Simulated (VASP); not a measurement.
# Li4BH (P-3m1) in VASP: relaxation of cell and atoms with PBE

Aim: the relaxation of cell and atoms of Li4BH with PBE.

All numbers are computed with VASP 6.6.1; they aren't measurements. Logs are shortened: lines on timing, memory, paths and dates and some standing lists are left out, and cuts for length are marked.

## Step 1: The cell of the first run

Symmetry: P-3m1, No. 164, trigonal system. Conventional cell: a = 2.696 Å, b = 2.696 Å, c = 11.143 Å, α = 90.00°, β = 90.00°, γ = 120.00°. Within 3.2 Å of Li (site symmetry 3m) lie 3 B at 2.31 Å and 9 Li at 2.70 to 3.10 Å. Within 2.7 Å of Li (site symmetry 3m) lie 3 H at 1.95 Å and 6 Li at 2.70 Å. B (site symmetry -3m) has 6 Li at 2.31 Å and 6 B at 2.70 Å within 3.1 Å. H (site symmetry -3m) has 6 Li at 1.95 Å and 6 H at 2.70 Å within 2.7 Å.

## Step 2: Relaxation of cell and atoms, PBE

Contents of INCAR:

```
PREC = Accurate ; ENCUT = 750
EDIFF = 1E-7 ; ISMEAR = 0
SIGMA = 0.1 ; LREAL = F
LASPH = T ; NELM = 120
ALGO = Normal ; ISIF = 3
LWAVE = F ; LCHARG = F
GGA = PE ; IBRION = 2
NSW = 90 ; EDIFFG = -0.04
GGA_COMPAT = F ; NELMIN = 4
```

Contents of KPOINTS:

```
regular mesh
0
Gamma
  9 9 2
```

Contents of POSCAR:

```
Li4BH
1.0
    2.6964483641      0.0000000000      0.0000000000
   -1.3482241821      2.3351927833      0.0000000000
    0.0000000000      0.0000000000     11.1434060179
Li B H
4 1 1
Direct
    0.3333333333      0.6666666667      0.8462899975
    0.6666666667      0.3333333333      0.1537100025
    0.3333333333      0.6666666667      0.3943797376
    0.6666666667      0.3333333333      0.6056202624
    0.0000000000      0.0000000000      0.0000000000
    0.0000000000      0.0000000000      0.5000000000
```

Potentials or basis: VASP PAW PBE potentials, release 64 (Li_sv, B, H).

Launch:

```console
$ cat potpaw_PBE.64/Li_sv/POTCAR potpaw_PBE.64/B/POTCAR potpaw_PBE.64/H/POTCAR > POTCAR
$ mpirun -np 1 vasp_std > vasp.out
```

OUTCAR:

```text
PREC = Accurate
   ENCUT = 750
   EDIFF = 1E-7
   ISMEAR = 0
   LREAL = F
   LASPH = T
   NELM = 120
   ISIF = 3
   GGA = PE
   IBRION = 2
   NSW = 90
   EDIFFG = -0.04
   NELMIN = 4

 ion  position               nearest neighbor table
   1  0.333  0.667  0.846-   5 2.31   5 2.31   5 2.31
   2  0.667  0.333  0.154-   5 2.31   5 2.31   5 2.31
   3  0.333  0.667  0.394-
   4  0.667  0.333  0.606-
   5  0.000  0.000  0.000-   1 2.31   2 2.31   2 2.31   1 2.31   2 2.31   1 2.31
   6  0.000  0.000  0.500-

  LATTYP: Found a hexagonal cell.
 ALAT       =     2.6964483641
 C/A-ratio  =     4.1326235526

  Lattice vectors:

 A1 = (   2.6964483641,   0.0000000000,   0.0000000000)
 A2 = (  -1.3482241821,   2.3351927833,   0.0000000000)
 A3 = (   0.0000000000,   0.0000000000,  11.1434060179)

Analysis of symmetry for initial positions (statically):
=====================================================================
 Subroutine PRICEL returns:
 Original cell was already a primitive cell.

 Routine SETGRP: Setting up the symmetry group for a
 hexagonal supercell.

 Subroutine GETGRP returns: Found 12 space group operations
 (whereof 12 operations were pure point group operations)
 out of a pool of 24 trial point group operations.

The static configuration has the point symmetry D_3d.

Analysis of symmetry for dynamics (positions and initial velocities):
=====================================================================
 Subroutine PRICEL returns:
 Original cell was already a primitive cell.

 Routine SETGRP: Setting up the symmetry group for a
 hexagonal supercell.

 Subroutine GETGRP returns: Found 12 space group operations
 (whereof 12 operations were pure point group operations)
 out of a pool of 24 trial point group operations.

The dynamic configuration has the point symmetry D_3d.

 Subroutine INISYM returns: Found 12 space group operations
 (whereof 12 operations are pure point group operations),
 and found     1 'primitive' translations

----------------------------------------------------------------------------------------

                                     Primitive cell

  volume of cell :      70.1670

  direct lattice vectors                    reciprocal lattice vectors
     2.696448364  0.000000000  0.000000000     0.370858205  0.214115084  0.000000000
    -1.348224182  2.335192783  0.000000000     0.000000000  0.428230169  0.000000000
     0.000000000  0.000000000 11.143406018     0.000000000  0.000000000  0.089739169

  length of vectors
     2.696448364  2.696448364 11.143406018     0.428230169  0.428230169  0.089739169

  position of ions in fractional coordinates (direct lattice)
     0.333333333  0.666666667  0.846289998
     0.666666667  0.333333333  0.153710002
     0.333333333  0.666666667  0.394379738
     0.666666667  0.333333333  0.605620262
     0.000000000  0.000000000  0.000000000
     0.000000000  0.000000000  0.500000000

  ion indices of the primitive-cell ions
   primitive index   ion index
                 1           1
                 2           2
                 3           3
                 4           4
                 5           5
                 6           6

----------------------------------------------------------------------------------------

 KPOINTS: regular mesh

Automatic generation of k-mesh.
 Grid dimensions read from file:
 generate k-points for:    9    9    2

 Generating k-lattice:

  Cartesian coordinates                     Fractional coordinates (reciprocal lattice)
     0.041206467  0.023790565  0.000000000     0.111111111  0.000000000  0.000000000
     0.000000000  0.047581130  0.000000000     0.000000000  0.111111111  0.000000000
     0.000000000  0.000000000  0.044869585     0.000000000  0.000000000  0.500000000

  Length of vectors
     0.047581130  0.047581130  0.044869585

  Shift w.r.t. Gamma in fractional coordinates (k-lattice)
     0.000000000  0.000000000  0.000000000

 Subroutine IBZKPT returns following result:
 ===========================================

 Found     24 irreducible k-points:

 Following reciprocal coordinates:
            Coordinates               Weight
  0.000000  0.000000  0.000000      1.000000
  0.111111 -0.000000  0.000000      6.000000
  0.222222 -0.000000  0.000000      6.000000
  0.333333  0.000000  0.000000      6.000000
  0.444444 -0.000000  0.000000      6.000000
  0.111111  0.111111  0.000000      6.000000
[... 16 lines left out ...]
  0.333333  0.222222  0.500000     12.000000
  0.333333  0.333333  0.500000      2.000000
   k-points           NKPTS =     24   k-points in BZ     NKDIM =     24   number of bands    NBANDS=     12
   number of dos      NEDOS =    301   number of ions     NIONS =      6
   total plane-waves  NPLWV =  57600
   dimension x,y,z NGX =    24 NGY =   24 NGZ =  100
   dimension x,y,z NGXF=    48 NGYF=   48 NGZF=  200
   ions per type =               4   1   1
   NGX,Y,Z   is equivalent  to a cutoff of  14.80, 14.80, 14.92 a.u.
   NGXF,Y,Z  is equivalent  to a cutoff of  29.59, 29.59, 29.84 a.u.
 SYSTEM =  unknown system
   PREC   = accura    normal or accurate (medium, high low for compatibility)
   ISTART =      0    job   : 0-new  1-cont  2-samecut
   ICHARG =      2    charge: 1-file 2-atom 10-const
   ISPIN  =      1    spin polarized calculation?
   LNONCOLLINEAR =      F non collinear calculations
   LSORBIT =      F    spin-orbit coupling
   LASPH  =      T    aspherical Exc in radial PAW
   ENCUT  =  750.0 eV  55.12 Ry    7.42 a.u.   6.02  6.02 24.88*2*pi/ulx,y,z
   NELM   =    120;   NELMIN=  4; NELMDL= -5     # of ELM steps
   EDIFF  = 0.1E-06   stopping-criterion for ELM
   LREAL  =      F    real-space projection
   EDIFFG = -.4E-01   stopping-criterion for IOM
   NSW    =     90    number of steps for IOM
   IBRION =      2    ionic relax: 0-MD 1-quasi-New 2-CG
   NFREE  =      1    steps in history (QN), initial steepest desc. (CG)
   ISIF   =      3    stress and relaxation
   ISYM   =      2    0-nonsym 1-usesym 2-fastsym
   POTIM  = 0.5000    time-step for ionic-motion
   TEBEG  =    0.0;   TEEND  =   0.0 temperature during run
   PSTRESS=    0.0 pullay stress
   NELECT =      16.0000    total number of electrons
   NUPDOWN=      -1.0000    fix difference up-down
   EMIN   =  10.00;   EMAX   =-10.00  energy-range for DOS
   EFERMI =   0.00;   METHOD = LEGACY
   ISMEAR =     0;   SIGMA  =   0.10  broadening in eV -4-tet -1-fermi 0-gaus
   EFERMI_NEDOS =   21; number of points for ismear=-14 and -15
   IALGO  =     38    algorithm
   IMIX   =      4    mixing-type and parameters
     AMIX     =   0.40;   BMIX     =  1.00
     AMIX_MAG =   1.60;   BMIX_MAG =  1.00
  volume/ion in A,a.u.               =      11.69        78.92
  Fermi-wavevector in a.u.,A,eV,Ry     =   1.000162  1.890033 13.610248  1.000325
  Thomas-Fermi vector in A             =   2.132501
   LORBIT       =      0    0 simple, 1 ext, 2 COOP (PROOUT), +10 PAW based schemes
   GGA     = PE    functional components
   LHFCALC =     F    Hartree Fock is set to
   AEXX    =    0.0000 exact exchange contribution
   IVDW    =     0    specifies the selected vdW correction
   LEPSILON=     F    determine dielectric tensor
   LRPA    =     F    only Hartree local field effects (RPA)
 conjugate gradient relaxation of ions
 non-spin polarized calculation
 Gauss-broadening in eV      SIGMA  =   0.10
  energy-cutoff  :      750.00
  volume of cell :       70.17
 maximum number of plane-waves:      3324
   NGX = 13   NGY = 13   NGZ = 49

--------------------------------------- Ionic step        1  -------------------------------------------

 number of electron      15.9999996 magnetization

 Free energy of the ion-electron system (eV)
  ---------------------------------------------------
  ext. energy  EPLUGINS =         0.00000000
  ---------------------------------------------------
  free energy    TOTEN  =       -16.25672150 eV

  energy without entropy =      -16.25141309  energy(sigma->0) =      -16.25406730

------------------------ aborting loop because EDIFF is reached ----------------------------------------

  FORCE on cell =-STRESS in cart. coord.  units (eV):
  Direction    XX          YY          ZZ          XY          YZ          ZX
  --------------------------------------------------------------------------------------
  -------------------------------------------------------------------------------------
  Total       -0.3831040     -0.3831040      0.5263994      0.0000000      0.0000000      0.0000000
  in kB       -8.7477123     -8.7477123     12.0196871      0.0000000      0.0000000      0.0000000
  external PRESSURE =      -1.8252458 kB  Pullay stress =       0.0000000 kB

 VOLUME and BASIS-vectors are now :
 -----------------------------------------------------------------------------
  energy-cutoff  :      750.00
  volume of cell :       70.17
      direct lattice vectors                 reciprocal lattice vectors
     2.696448364  0.000000000  0.000000000     0.370858205  0.214115084  0.000000000
    -1.348224182  2.335192783  0.000000000     0.000000000  0.428230169  0.000000000
     0.000000000  0.000000000 11.143406018     0.000000000  0.000000000  0.089739169
[... 41 lines left out ...]
 POSITION                                       TOTAL-FORCE (eV/Angst)
 -----------------------------------------------------------------------------------
     -0.00000      1.55200      9.46522         0.000000      0.000000     -0.077441
      1.34407      0.77600      1.72535        -0.000000      0.000000      0.077441
     -0.00000      1.55200      4.41285        -0.000000      0.000000      0.004496
      1.34407      0.77600      6.77772         0.000000     -0.000000     -0.004496
      0.00000      0.00000      0.00000        -0.000000      0.000000      0.000000
      0.00000      0.00000      5.59529        -0.000000      0.000000      0.000000
 -----------------------------------------------------------------------------------
    total drift:                                0.000000      0.000000      0.000000

  FREE ENERGIE OF THE ION-ELECTRON SYSTEM (eV)
  ---------------------------------------------------
  free  energy   TOTEN  =       -16.2614518192 eV

  energy  without entropy=      -16.2564473989  energy(sigma->0) =      -16.25894961

--------------------------------------- Ionic step        3  -------------------------------------------

 number of electron      15.9999992 magnetization

 Free energy of the ion-electron system (eV)
  ---------------------------------------------------
  ext. energy  EPLUGINS =         0.00000000
  ---------------------------------------------------
  free energy    TOTEN  =       -16.26484464 eV

  energy without entropy =      -16.26014102  energy(sigma->0) =      -16.26249283

 E-fermi :   2.0987     XC(G=0):  -8.4386

 val. band max:        1.8766843104   @ k =   0.4444  -0.0000   0.5000
 cond. band min:       2.1296246361   @ k =   0.3333   0.0000   0.0000
 fundamental gap:      0.2529403257
 Fermi energy:         2.0986767639

 k-point     1 :       0.0000    0.0000    0.0000
  band No.  band energies     occupation
      1     -44.6953      2.00000
      2     -44.6711      2.00000
      3     -43.3238      2.00000
      4     -43.3229      2.00000
      5      -6.7739      2.00000
      6      -5.5867      2.00000
      7      -1.3367      2.00000
      8      -0.2522      2.00000
      9       0.2001      2.00000
     10       5.4408      0.00000
     11       6.5892      0.00000
     12       9.5171      0.00000

 k-point     2 :       0.1111   -0.0000    0.0000
  band No.  band energies     occupation
      1     -44.6883      2.00000
      2     -44.6655      2.00000
      3     -43.3174      2.00000
      4     -43.3165      2.00000
      5      -6.4994      2.00000
      6      -5.3472      2.00000
      7      -1.1113      2.00000
      8       0.0419      2.00000
      9       0.4535      2.00000
     10       5.5728      0.00000
     11       6.6676      0.00000
     12       8.5141      0.00000
[... 350 lines left out ...]
 POSITION                                       TOTAL-FORCE (eV/Angst)
 -----------------------------------------------------------------------------------
     -0.00000      1.54307      9.52972         0.000000      0.000000     -0.020811
      1.33634      0.77153      1.74869         0.000000     -0.000000      0.020811
     -0.00000      1.54307      4.44658         0.000000     -0.000000      0.031151
      1.33634      0.77153      6.83184        -0.000000      0.000000     -0.031151
      0.00000      0.00000     11.27841        -0.000000      0.000000      0.000000
      0.00000      0.00000      5.63921        -0.000000      0.000000      0.000000
 -----------------------------------------------------------------------------------
    total drift:                                0.000000     -0.000000      0.000000

  FREE ENERGIE OF THE ION-ELECTRON SYSTEM (eV)
  ---------------------------------------------------
  free  energy   TOTEN  =       -16.2648446353 eV

  energy  without entropy=      -16.2601410171  energy(sigma->0) =      -16.26249283

 reached required accuracy - stopping structural energy minimisation
```

It took 67 s on 1 thread of Intel Xeon (Emerald Rapids), shared host; peak memory 0.24 GiB.

What came out:

```
Free energy                           : -16.2648 eV
Relaxed volume                        : 11.63 Å³/atom
Relaxed cell                          : a = 2.673 Å, b = 2.673 Å, c = 11.278 Å, α = 90.00°, β = 90.00°, γ = 120.00°
Space group after relaxing (to 0.1 Å) : P-3m1 (No. 164)
Energy gained by relaxing             : 1.4 meV/atom
Ionic steps                           : 3
Pressure after relaxing               : -0.3 GPa
Largest force after relaxing          : 0.031 eV/Å
Band gap on the k mesh                : zero (bands 8 and 9 overlap by 2.59 eV)
```

Forces in eV/Å, atoms in the order of the input:
```
Li   0.000  0.000 -0.021
Li   0.000  0.000  0.021
Li   0.000  0.000  0.031
Li   0.000  0.000 -0.031
B    0.000  0.000  0.000
H    0.000  0.000  0.000
```

The path:
```
step  energy change (eV)  largest force (eV/Å)  pressure (GPa)  volume (Å³)
   1              0.0000                0.1082           -0.18        70.17
   2             -0.0047                0.0774           -0.22        70.03
   3             -0.0081                0.0312           -0.28        69.77
```

Final structure:
```
Li B H
1.0
     2.67267    0.00000    0.00000
    -1.33634    2.31460    0.00000
     0.00000    0.00000   11.27841
Li B H
4 1 1
Direct
  0.33333 0.66667 0.84495
  0.66667 0.33333 0.15505
  0.33333 0.66667 0.39426
  0.66667 0.33333 0.60574
  0.00000 0.00000 0.00000
  0.00000 0.00000 0.50000
```

Levels at points of the mesh, in eV from the Fermi level:
```
           k point  band 4  band 5  band 6  band 7  band 8  band 9  band 10  band 11  band 12
(0.00, 0.00, 0.00)  -45.42   -8.87   -7.69   -3.44   -2.35   -1.90     3.34     4.49     7.42
(0.00, 0.00, 0.50)  -45.42   -8.87   -7.69   -3.29   -2.80   -1.50     2.65     5.83     7.42
```

The gap in the log of VASP goes by the Fermi energy; the results here count the filled bands.